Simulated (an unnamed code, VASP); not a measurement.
# Two plane-wave programs on HfB

```
Hf B
1.0
     1.69086    0.97622    2.47976
    -1.69086    0.97622    2.47976
     0.00000   -1.95243    2.47976
Hf B
1 1
Direct
  0.47001 0.47001 0.47001
  0.02999 0.02999 0.02999
```

Alike in both runs: task relaxation of cell and atoms; functional PBE; k mesh 6 × 6 × 6; occupations gaussian, width 0.1 eV; no spin polarisation.

|  | VASP | unnamed code |
| --- | --- | --- |
| version | VASP 6.6.1 | unnamed code |
| potentials or method | VASP PAW PBE potentials, release 64 (Hf_pv, B), cutoff 600 eV | scalar-relativistic, plane waves, PAW |
| valence electrons in the cell | 13 | 29 |

|  | VASP | unnamed code | unnamed code less VASP |
| --- | --- | --- | --- |
| gap on the k mesh at the Fermi level, each at its own relaxed structure (eV) | none | none | - |
| relaxed volume (Å³/atom) | 14.14 | 14.13 | -0.008 |
| relaxed length of the cell vector where the two differ most in proportion (Å) | 3.427 | 3.416 | -0.0112 |

A gap of «none» marks a metal or a gap that the smearing closes. VASP's potentials hold 13 valence electrons a cell and the unnamed code's 29, so a difference there can come from the potentials and not from the codes.

The k mesh is coarse, so the values compare programs but aren't converged. Neither program's run includes spin-orbit coupling. Noted on VASP's run: the volume moved by over 15 %.

How long it took:

- unnamed code: 18 s of wall time on 1 thread of an Arm Neoverse V2, started by `dft run input.yaml --threads 1 --pin off --max-ram 2560MiB --backend cpu --events-out ev --progress --plain --runs-dir out`.

Each time is that of a single run on a shared host, so it is rough. The unnamed code's time covers its whole relaxation, of 10 steps. The unnamed code was a development build.
